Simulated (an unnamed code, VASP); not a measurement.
## One calculation of ZrB2, two programs

Contents of POSCAR:

```
ZrB2
1.0
    3.1641076890      0.0000000000      0.0000000000
   -1.5820538445      2.7401976390      0.0000000000
    0.0000000000      0.0000000000      3.5452852781
Zr B
1 2
Direct
    0.0000000000      0.0000000000      0.0000000000
    0.3333333333      0.6666666667      0.5000000000
    0.6666666667      0.3333333333      0.5000000000
```

The input INCAR.step1:

```
SYSTEM = ZrB2
PREC     = Accurate       ! precision mode
ENCUT    = 550            ! plane-wave cutoff, eV
ISMEAR   = 0              ! smearing method
SIGMA    = 0.1            ! smearing width, eV
LREAL    = .FALSE.        ! projectors in reciprocal space
LASPH    = .TRUE.         ! aspherical terms in the spheres
NELM     = 120            ! most SCF steps
NBANDS   = 16             ! bands
GGA      = PE             ! functional
ALGO     = Normal         ! electronic algorithm
EDIFF    = 1E-5           ! SCF threshold, eV
LWAVE    = .TRUE.         ! write WAVECAR
LCHARG   = .FALSE.        ! write CHGCAR
GGA_COMPAT= .FALSE.
```

File INCAR.step2:

```
SYSTEM = ZrB2
PREC     = Accurate       ! precision mode
ENCUT    = 550            ! plane-wave cutoff, eV
EDIFF    = 1E-6           ! SCF threshold, eV
ISMEAR   = 0              ! smearing method
SIGMA    = 0.1            ! smearing width, eV
LREAL    = .FALSE.        ! projectors in reciprocal space
LASPH    = .TRUE.         ! aspherical terms in the spheres
NELM     = 120            ! most SCF steps
ALGO     = Normal         ! electronic algorithm
ISIF     = 2              ! what is computed and relaxed
LWAVE    = .FALSE.        ! write WAVECAR
LCHARG   = .FALSE.        ! write CHGCAR
METAGGA  = R2SCAN         ! meta-GGA
LMIXTAU  = .TRUE.       
LUSE_VDW = .TRUE.       
IVDW_NL  = 2            
BPARAM   = 11.95        
CPARAM   = 0.0093       
NBANDS   = 16             ! bands
ISTART   = 1            
GGA_COMPAT= .FALSE.
```

KPOINTS

```
regular mesh
0
G
  15 15 12
  0 0 0
```

Input for the unnamed code:

```yaml
crystal:
  lattice:
    - [3.164107689, 0.0, 0.0]
    - [-1.5820538445, 2.740197639, 0.0]
    - [0.0, 0.0, 3.5452852781]
  atoms:
    - { symbol: Zr, position: [0.0, 0.0, 0.0] }
    - { symbol: B, position: [0.3333333333, 0.6666666667, 0.5] }
    - { symbol: B, position: [0.6666666667, 0.3333333333, 0.5] }
basis:
  ecutwfc: 500
kpoints:
  mp_grid: { grid: [15, 15, 12] }
  band_path:
    path:
      - [[0.0, 0.0, 0.0], [0.5, 0.0, 0.0], [0.33333333, 0.33333333, 0.0], [0.0, 0.0, 0.0], [0.0, 0.0, 0.5], [0.5, 0.0, 0.5], [0.33333333, 0.33333333, 0.5], [0.0, 0.0, 0.5]]
      - [[0.5, 0.0, 0.5], [0.5, 0.0, 0.0]]
      - [[0.33333333, 0.33333333, 0.5], [0.33333333, 0.33333333, 0.0]]
    npoints: 10
hamiltonian:
  xc: r2scan
  dispersion: rvv10
  pseudopotentials: { kind: paw, paw: { folder: soft_1 } }
scf:
  occupations: { method: gaussian, width: 0.1 }
  n_extra_bands: 7
output:
  forces: true
  stress: true
  eigenvalues: true
  dos: { projected: false, de: 0.02, nscf_kmesh: { grid: [23, 23, 18] } }
  write_density: true
  write_potential: true
  elf: true
  volumetric_format: npy
```

Alike in both runs: task single point; functional r2SCAN; dispersion rVV10; k mesh 15 × 15 × 12; occupations gaussian, width 0.1 eV; no spin polarisation.

|  | VASP | unnamed code |
| --- | --- | --- |
| version | VASP 6.6.1 | unnamed code |
| potentials or method | VASP PAW PBE potentials, release 64 (Zr_sv, B) | scalar-relativistic, plane waves, PAW |
| plane-wave cutoff (eV) | 550 | 500 |
| valence electrons in the cell | 18 | 18 |

VASP gave:

| Item | Value |
| --- | --- |
| gap on the k mesh at the Fermi level (eV) | none |
| pressure (GPa) | 0.2 |

Which values does the unnamed code return?

gap on the k mesh at the Fermi level (eV): none; pressure (GPa): 0.0.

VASP's potentials were made for PBE, not for r2SCAN. A gap of «none» marks a metal or a gap that the smearing closes.

How long it took:

- unnamed code: 15 s of wall time on 4 threads of an Intel Xeon at 2.5 GHz (Skylake/Cascade Lake), started by `dft run input.yaml --threads 4 --pin off --max-ram 12288MiB --backend cpu --events-out ev --progress --plain --runs-dir out`.

Each time is that of a single run on a shared host, so it is rough. A run may also have computed things that aren't shown. The unnamed code was a development build.
